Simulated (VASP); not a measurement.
Runs of VASP 6.6.1 on TiHg3Sb2. The structure is that of space group P6/mmm (No. 191), or close to it. The cells are those of the table. The cell was generated, and may not be a known phase.

```csv
task,cell,k mesh,cutoff (eV),gap on the mesh (eV),pressure (GPa)
single point,"a = 5.558, b = 5.558, c = 5.883 Å, angles 90.0, 90.0, 120.0°, 6 atoms",6 × 6 × 4,520,none,0.4
single point,"a = 6.812, b = 6.812, c = 3.731 Å, angles 90.0, 90.0, 120.0°, 6 atoms",3 × 3 × 6,520,none,(a)
single point,"a = 5.536, b = 5.536, c = 6.004 Å, angles 90.0, 90.0, 120.0°, 6 atoms",12 × 12 × 6,520,none,0.3
single point,"a = 5.735, b = 5.735, c = 5.474 Å, angles 90.0, 90.0, 120.0°, 6 atoms",3 × 3 × 6,520,none,0.3
relaxation of cell and atoms,"relaxed from a = 5.735, b = 5.735, c = 5.474 Å, angles 90.0, 90.0, 120.0°, 6 atoms",6 × 6 × 4,600,none,0.0
```

Alike in all rows: level PBE; potentials or basis VASP PAW PBE potentials, release 64 (Ti_sv, Hg, Sb); no spin polarisation; smearing gaussian 0.1 eV.

Problem. Fill in the values left out.

Solution. (a) 16.1.

Caveats: some runs use coarse meshes; spin-orbit coupling is left out, which moves the levels of the heavy elements; the stress differs along the axes, from 12 to 25 GPa (at least some runs).

A k mesh can miss the band edges, and the runs leave out spin-orbit coupling on Hg, Sb.

A gap of «none» marks levels without a gap at the run's occupations.

Wall-clock times with 6 atoms in the input: PBE single point (4 runs), 2 to 23 min each; PBE cell relaxation, 54 min. They ran on one MPI rank of Intel Xeon Platinum 8375C (Ice Lake). Launch command: `mpirun -np 1 vasp_std > vasp.out`. This isn't a like-for-like benchmark. The hosts were shared with other jobs.
